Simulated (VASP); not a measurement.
Here is a VASP 6.6.1 calculation.

INCAR

```
PREC = Accurate
ENCUT = 500
EDIFF = 1E-6
ISMEAR = 0
SIGMA = 0.15
LREAL = False
LASPH = True
NELM = 120
ALGO = Normal
ISIF = 2
LWAVE = False
LCHARG = False
GGA = PE
NBANDS = 43
GGA_COMPAT = False
```

KPOINTS

```
Automatic mesh
0
Gamma
  3 3 2
```

Contents of POSCAR:

```
HfIn2Se5
1.0
    5.2167994115      0.0000000000      0.0000000000
   -2.6083997057      4.5178808168      0.0000000000
    0.0000000000      0.0000000000     10.0070472181
Hf In Se
1 2 5
Direct
    0.0000000000      0.0000000000      0.5000000000
    0.3333333333      0.6666666667      0.5000000000
    0.6666666667      0.3333333333      0.5000000000
    0.0000000000      0.0000000000      0.2546591528
    0.0000000000      0.0000000000      0.7453408472
    0.3333333333      0.6666666667      0.0000000000
    0.6666666667      0.3333333333      0.0000000000
    0.0000000000      0.0000000000      0.0000000000
```

Potentials or basis: VASP PAW PBE potentials, release 64 (Hf_pv, In_d, Se).

Command:

```console
$ cat potpaw_PBE.64/Hf_pv/POTCAR potpaw_PBE.64/In_d/POTCAR potpaw_PBE.64/Se/POTCAR > POTCAR
$ mpirun -np 1 vasp_std > vasp.out
```

Problem. Estimate the pressure.

Solution. 0.2 GPa.

Problem. Estimate the largest force.

Solution. 0.016 eV/Å.

Forces on the atoms (eV/Å):
```
Hf   0.000  0.000  0.000
In   0.000  0.000  0.000
In   0.000  0.000  0.000
Se   0.000  0.000  0.016
Se   0.000  0.000 -0.016
Se   0.000  0.000  0.000
Se   0.000  0.000  0.000
Se   0.000  0.000  0.000
```

Caveat: the k points lie up to 0.46 Å⁻¹ apart, too coarse for converged energies and pressures of a metal.

The PBE single point behind this (8 atoms in its input) needed 64 s (wall time) on one MPI rank of Intel Xeon 8481C. The host was shared with other jobs, which can slow a run.
